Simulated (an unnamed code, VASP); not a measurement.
# One calculation of Ir, two programs

The input INCAR:

```
PREC = Accurate
ENCUT = 520
EDIFF = 1E-7
ISMEAR = 0
SIGMA = 0.15
LREAL = False
LASPH = True
NELM = 80
ALGO = Normal
ISIF = 2
LWAVE = False
LCHARG = False
GGA = PS
NBANDS = 16
```

File KPOINTS:

```
regular mesh
0
Gamma
  18 18 12
```

File POSCAR:

```
Ir
1.0
    2.6413227788      0.0000000000      0.0000000000
   -1.3206613894      2.2874526260      0.0000000000
    0.0000000000      0.0000000000      4.8192732000
Ir
2
Direct
    0.6666666667      0.3333333333      0.7500000000
    0.3333333333      0.6666666667      0.2500000000
```

Input for the unnamed code:

```yaml
crystal:
  lattice:
    - [2.6413227788, 0.0, 0.0]
    - [-1.3206613894, 2.287452626, 0.0]
    - [0.0, 0.0, 4.8192732]
  atoms:
    - { symbol: Ir, position: [0.6666666667, 0.3333333333, 0.75] }
    - { symbol: Ir, position: [0.3333333333, 0.6666666667, 0.25] }
basis:
  ecutwfc: 420
kpoints:
  mp_grid: { grid: [18, 18, 12] }
hamiltonian:
  xc: pbesol
scf:
  occupations: { method: gaussian, width: 0.15 }
output:
  forces: true
  stress: true
  eigenvalues: true
```

Change from the starting cell: strain -0.040 along x and y, +0.080 along z, atoms carried along.

Alike in both runs: task single point; functional PBEsol; k mesh 18 × 18 × 12; occupations gaussian, width 0.15 eV; no spin polarisation.

|  | VASP | unnamed code |
| --- | --- | --- |
| version | VASP 6.6.1 | unnamed code |
| potentials or method | VASP PAW PBE potentials, release 64 (Ir) | scalar-relativistic, plane waves, PAW |
| plane-wave cutoff (eV) | 520 | 420 |
| valence electrons in the cell | 18 | 34 |

VASP gave:

- gap on the k mesh at the Fermi level (eV): none
- pressure (GPa): -4.5
- traceless stress, the component that is largest in VASP (GPa): -28.22

Question: What did the unnamed code give for the same quantities?

Answer: gap on the k mesh at the Fermi level (eV): none; pressure (GPa): -5.3; traceless stress, the component that is largest in VASP (GPa): -28.04.

VASP's potentials were made for PBE, not for PBEsol. A gap of «none» marks a metal or a gap that the smearing closes. VASP's potentials hold 18 valence electrons a cell and the unnamed code's 34, so a difference there can come from the potentials and not from the codes.

Spin-orbit coupling is off throughout.

Run times:

|  | unnamed code | VASP |
| --- | --- | --- |
| wall time | 6.8 s | not given |
| run on | 1 thread | 1 core |
| processor | Arm Neoverse V1 | Intel Xeon Platinum 8259CL (Skylake/Cascade Lake) |
| launch command | `dft run input.yaml --threads 1 --pin off --max-ram 2560MiB --backend cpu --events-out ev --progress --plain --runs-dir out` | `mpirun -np 1 vasp_std > vasp.out` |

Each time is that of a single run on a shared host, so it is rough. A time includes anything else that the run computed. The unnamed code was a development build. These times show the scale of the cost.
